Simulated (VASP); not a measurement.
MgZn3, 4 atoms in the cell. The structure is hexagonal, space group P-6m2 (No. 187). The conventional cell has a = 2.863 Å, b = 2.863 Å, c = 8.497 Å, α = 90.00°, β = 90.00°, γ = 120.00°. Within 3.7 Å of Mg (site symmetry -6m2) lie 6 Zn at 2.77 Å and 6 Mg at 2.86 Å. Within 3.4 Å of Zn (site symmetry -6m2) lie 12 Zn at 2.61 to 2.86 Å. Zn (site symmetry 3m) has 9 Zn at 2.61 to 2.86 Å and 3 Mg at 2.77 Å within 3.4 Å. 

```yaml
Program: VASP 6.6.1
Task: single point
Functional: r2SCAN
Potentials_or_basis: VASP PAW PBE potentials, release 64 (Mg, Zn)
Cutoff: 520 eV
k_mesh: 18 × 18 × 6
Occupations: gaussian, width 0.1 eV
Spin: no spin polarisation
Dipole_correction: no
Further_INCAR_settings: ALGO = Normal; EDIFF = 1e-07; NBANDS = 27
```

Potentials or basis: VASP PAW PBE potentials, release 64 (Mg, Zn).

Run with:

```console
$ cat potpaw_PBE.64/Mg/POTCAR potpaw_PBE.64/Zn/POTCAR > POTCAR
$ cp INCAR.step1 INCAR
$ mpirun -np 1 vasp_std > vasp.out
$ cp INCAR.step2 INCAR
$ mpirun -np 1 vasp_std > vasp.out
```

Hardware: 1 thread of Intel(R) Xeon(R) 6975P-C (Granite Rapids), on a shared host.

Task: Estimate the wall time of this run.

Result: Run time: 6.4 min on 1 thread of Intel(R) Xeon(R) 6975P-C (Granite Rapids) (shared host), peak memory 0.34 GiB. Counts: k points 148.
